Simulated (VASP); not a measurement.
# Zn2SnN (P4/mmm) in VASP: single point with PBE

Aim: the single point of Zn2SnN with PBE.

Program: VASP 6.6.1. These are calculated values, not measurements. Logs are shortened: lines on timing, memory, paths and dates and some standing lists are left out, and cuts for length are marked.

**1. The cell of the first run**

It takes space group P4/mmm (No. 123, tetragonal). The conventional cell has a = 5.050 Å, b = 5.050 Å, c = 3.063 Å, α = 90.00°, β = 90.00°, γ = 90.00°. Zn (site symmetry mmm) has 2 Sn at 2.53 Å and 2 N at 2.53 Å and 2 Zn at 3.06 Å within 3.3 Å. Within 3.3 Å of Sn (site symmetry 4/mmm) lie 4 Zn at 2.53 Å and 2 Sn at 3.06 Å. Within 3.3 Å of N (site symmetry 4/mmm) lie 4 Zn at 2.53 Å and 2 N at 3.06 Å.

The cell was generated, and may not be a known phase.

**2. Single point, PBE**

Contents of INCAR:

```
PREC = Accurate
ENCUT = 600
EDIFF = 1E-6
ISMEAR = 0
SIGMA = 0.2
LREAL = False
LASPH = True
NELM = 120
ALGO = Normal
ISIF = 2
LWAVE = False
LCHARG = False
GGA = PE
NBANDS = 30
GGA_COMPAT = False
```

Contents of KPOINTS:

```
Automatic mesh
0
Gamma
  4 4 6
```

Contents of POSCAR:

```
Zn2SnN
1.0
    5.0501860596      0.0000000000      0.0000000000
    0.0000000000      5.0501860596      0.0000000000
    0.0000000000      0.0000000000      3.0629591815
Zn Sn N
2 1 1
Direct
    0.0000000000      0.5000000000      0.5000000000
    0.5000000000      0.0000000000      0.5000000000
    0.0000000000      0.0000000000      0.5000000000
    0.5000000000      0.5000000000      0.5000000000
```

Potentials or basis: VASP PAW PBE potentials, release 64 (Zn, Sn_d, N).

On the command line:

```console
> cat potpaw_PBE.64/Zn/POTCAR potpaw_PBE.64/Sn_d/POTCAR potpaw_PBE.64/N/POTCAR > POTCAR
> mpirun -np 1 vasp_std > vasp.out
```

OUTCAR:

```text
PREC = Accurate
   ENCUT = 600
   EDIFF = 1E-6
   ISMEAR = 0
   LREAL = False
   LASPH = True
   NELM = 120
   ISIF = 2
   GGA = PE

 ion  position               nearest neighbor table
   1  0.000  0.500  0.500-   3 2.53   3 2.53
   2  0.500  0.000  0.500-   3 2.53   3 2.53
   3  0.000  0.000  0.500-   1 2.53   2 2.53   1 2.53   2 2.53
   4  0.500  0.500  0.500-

  LATTYP: Found a simple tetragonal cell.
 ALAT       =     5.0501860596
 C/A-ratio  =     0.6065042249

  Lattice vectors:

 A1 = (   5.0501860596,   0.0000000000,   0.0000000000)
 A2 = (   0.0000000000,   5.0501860596,   0.0000000000)
 A3 = (   0.0000000000,   0.0000000000,   3.0629591815)

Analysis of symmetry for initial positions (statically):
=====================================================================
 Subroutine PRICEL returns:
 Original cell was already a primitive cell.

 Routine SETGRP: Setting up the symmetry group for a
 simple tetragonal supercell.

 Subroutine GETGRP returns: Found 16 space group operations
 (whereof 16 operations were pure point group operations)
 out of a pool of 16 trial point group operations.

The static configuration has the point symmetry D_4h.

Analysis of symmetry for dynamics (positions and initial velocities):
=====================================================================
 Subroutine PRICEL returns:
 Original cell was already a primitive cell.

 Routine SETGRP: Setting up the symmetry group for a
 simple tetragonal supercell.

 Subroutine GETGRP returns: Found 16 space group operations
 (whereof 16 operations were pure point group operations)
 out of a pool of 16 trial point group operations.

The dynamic configuration has the point symmetry D_4h.

 Subroutine INISYM returns: Found 16 space group operations
 (whereof 16 operations are pure point group operations),
 and found     1 'primitive' translations

----------------------------------------------------------------------------------------

                                     Primitive cell

  volume of cell :      78.1189

  direct lattice vectors                    reciprocal lattice vectors
     5.050186060  0.000000000  0.000000000     0.198012507  0.000000000  0.000000000
     0.000000000  5.050186060  0.000000000     0.000000000  0.198012507  0.000000000
[... 85 lines left out ...]
   LASPH  =      T    aspherical Exc in radial PAW
   ENCUT  =  600.0 eV  44.10 Ry    6.64 a.u.  10.09 10.09  6.12*2*pi/ulx,y,z
   NELM   =    120;   NELMIN=  2; NELMDL= -5     # of ELM steps
   EDIFF  = 0.1E-05   stopping-criterion for ELM
   LREAL  =      F    real-space projection
   EDIFFG = 0.1E-04   stopping-criterion for IOM
   NSW    =      0    number of steps for IOM
   IBRION =     -1    ionic relax: 0-MD 1-quasi-New 2-CG
   NFREE  =      0    steps in history (QN), initial steepest desc. (CG)
   ISIF   =      2    stress and relaxation
   ISYM   =      2    0-nonsym 1-usesym 2-fastsym
   POTIM  = 0.5000    time-step for ionic-motion
   TEBEG  =    0.0;   TEEND  =   0.0 temperature during run
   PSTRESS=    0.0 pullay stress
   NELECT =      43.0000    total number of electrons
   NUPDOWN=      -1.0000    fix difference up-down
   EMIN   =  10.00;   EMAX   =-10.00  energy-range for DOS
   EFERMI =   0.00;   METHOD = LEGACY
   ISMEAR =     0;   SIGMA  =   0.20  broadening in eV -4-tet -1-fermi 0-gaus
   EFERMI_NEDOS =   21; number of points for ismear=-14 and -15
   IALGO  =     38    algorithm
   IMIX   =      4    mixing-type and parameters
     AMIX     =   0.40;   BMIX     =  1.00
     AMIX_MAG =   1.60;   BMIX_MAG =  1.00
  volume/ion in A,a.u.               =      19.53       131.79
  Fermi-wavevector in a.u.,A,eV,Ry     =   1.341670  2.535388 24.491548  1.800078
  Thomas-Fermi vector in A             =   2.469885
   LORBIT       =      0    0 simple, 1 ext, 2 COOP (PROOUT), +10 PAW based schemes
   GGA     = PE    functional components
   LHFCALC =     F    Hartree Fock is set to
   AEXX    =    0.0000 exact exchange contribution
   IVDW    =     0    specifies the selected vdW correction
   LEPSILON=     F    determine dielectric tensor
   LRPA    =     F    only Hartree local field effects (RPA)
 non-spin polarized calculation
 Gauss-broadening in eV      SIGMA  =   0.20
  energy-cutoff  :      600.00
  volume of cell :       78.12
 maximum number of plane-waves:      2632
   NGX = 21   NGY = 21   NGZ = 13

 number of electron      43.0000037 magnetization

 Free energy of the ion-electron system (eV)
  ---------------------------------------------------
  ext. energy  EPLUGINS =         0.00000000
  ---------------------------------------------------
  free energy    TOTEN  =        -9.42463843 eV

  energy without entropy =       -9.33549529  energy(sigma->0) =       -9.38006686

 E-fermi :   3.0488     XC(G=0): -10.0768

 val. band max:        2.9818971503   @ k =   0.2500   0.2500   0.1667
 cond. band min:       3.0560816736   @ k =   0.2500   0.0000   0.3333
 fundamental gap:      0.0741845234
 Fermi energy:         3.0487924870

 k-point     1 :       0.0000    0.0000    0.0000
  band No.  band energies     occupation
      1     -18.2074      2.00000
      2     -18.1308      2.00000
      3     -17.9959      2.00000
      4     -17.9246      2.00000
      5     -17.9246      2.00000
      6      -9.6204      2.00000
[... 781 lines left out ...]
     29      12.6070      0.00000
     30      12.8781      0.00000

------------------------ aborting loop because EDIFF is reached ----------------------------------------

  FORCE on cell =-STRESS in cart. coord.  units (eV):
  Direction    XX          YY          ZZ          XY          YZ          ZX
  --------------------------------------------------------------------------------------
  -------------------------------------------------------------------------------------
  Total        0.2123548      0.2123548     -0.0477642      0.0000000     -0.0000000      0.0000000
  in kB        4.3552856      4.3552856     -0.9796192      0.0000000     -0.0000000      0.0000000
  external PRESSURE =       2.5769840 kB  Pullay stress =       0.0000000 kB

 VOLUME and BASIS-vectors are now :
 -----------------------------------------------------------------------------
  energy-cutoff  :      600.00
  volume of cell :       78.12
      direct lattice vectors                 reciprocal lattice vectors
     5.050186060  0.000000000  0.000000000     0.198012507  0.000000000  0.000000000
     0.000000000  5.050186060  0.000000000     0.000000000  0.198012507  0.000000000
     0.000000000  0.000000000  3.062959182     0.000000000  0.000000000  0.326481661

 POSITION                                       TOTAL-FORCE (eV/Angst)
 -----------------------------------------------------------------------------------
      0.00000      2.52509      1.53148         0.000000      0.000000      0.000000
      2.52509      0.00000      1.53148         0.000000      0.000000      0.000000
      0.00000      0.00000      1.53148         0.000000      0.000000      0.000000
      2.52509      2.52509      1.53148         0.000000      0.000000      0.000000
 -----------------------------------------------------------------------------------
    total drift:                                0.000000      0.000000     -0.000000

  FREE ENERGIE OF THE ION-ELECTRON SYSTEM (eV)
  ---------------------------------------------------
  free  energy   TOTEN  =        -9.4246384304 eV

  energy  without entropy=       -9.3354952891  energy(sigma->0) =       -9.38006686
```

OSZICAR:

```text
N       E                     dE             d eps       ncg     rms          rms(c)
DAV:   1     0.351585426550E+03    0.35159E+03   -0.22673E+04  1452   0.223E+03
DAV:   2     0.347056704779E+02   -0.31688E+03   -0.30639E+03  1448   0.490E+02
DAV:   3    -0.969171496095E+01   -0.44397E+02   -0.43082E+02  1640   0.157E+02
DAV:   4    -0.116511103863E+02   -0.19594E+01   -0.19453E+01  1614   0.334E+01
DAV:   5    -0.116891135289E+02   -0.38003E-01   -0.37984E-01  1712   0.472E+00    0.104E+01
DAV:   6    -0.145041599241E+02   -0.28150E+01   -0.88797E+01  1914   0.455E+01    0.148E+01
DAV:   7    -0.957277215573E+01    0.49314E+01   -0.14792E+01  1920   0.156E+01    0.493E+00
DAV:   8    -0.944191871033E+01    0.13085E+00   -0.17440E+00  1492   0.499E+00    0.172E+00
DAV:   9    -0.942548616791E+01    0.16433E-01   -0.12434E-01  1614   0.240E+00    0.597E-01
DAV:  10    -0.942508035264E+01    0.40582E-03   -0.12961E-02  1686   0.733E-01    0.282E-01
DAV:  11    -0.942473457080E+01    0.34578E-03   -0.19948E-03  1610   0.279E-01    0.160E-01
DAV:  12    -0.942466364040E+01    0.70930E-04   -0.70584E-04  1774   0.124E-01    0.433E-02
DAV:  13    -0.942463752683E+01    0.26114E-04   -0.15041E-04  1632   0.849E-02    0.135E-02
DAV:  14    -0.942463843044E+01   -0.90361E-06   -0.90154E-06  1522   0.161E-02
   1 F= -.94246384E+01 E0= -.93800669E+01  d E =-.891431E-01
```

Wall time 40 s (1 thread of Intel Xeon (Emerald Rapids), shared host); peak memory 0.23 GiB.

What came out:

```yaml
Free_energy: -9.4246 eV
Pressure: 0.3 GPa
Band_gap_on_the_k_mesh: zero (an odd number of electrons rules out a gap without spin polarisation)
```

Caveat: spin-orbit coupling is left out, which moves the levels of the heavy elements.

The gap in the log of VASP goes by the Fermi energy; the results here count the filled bands.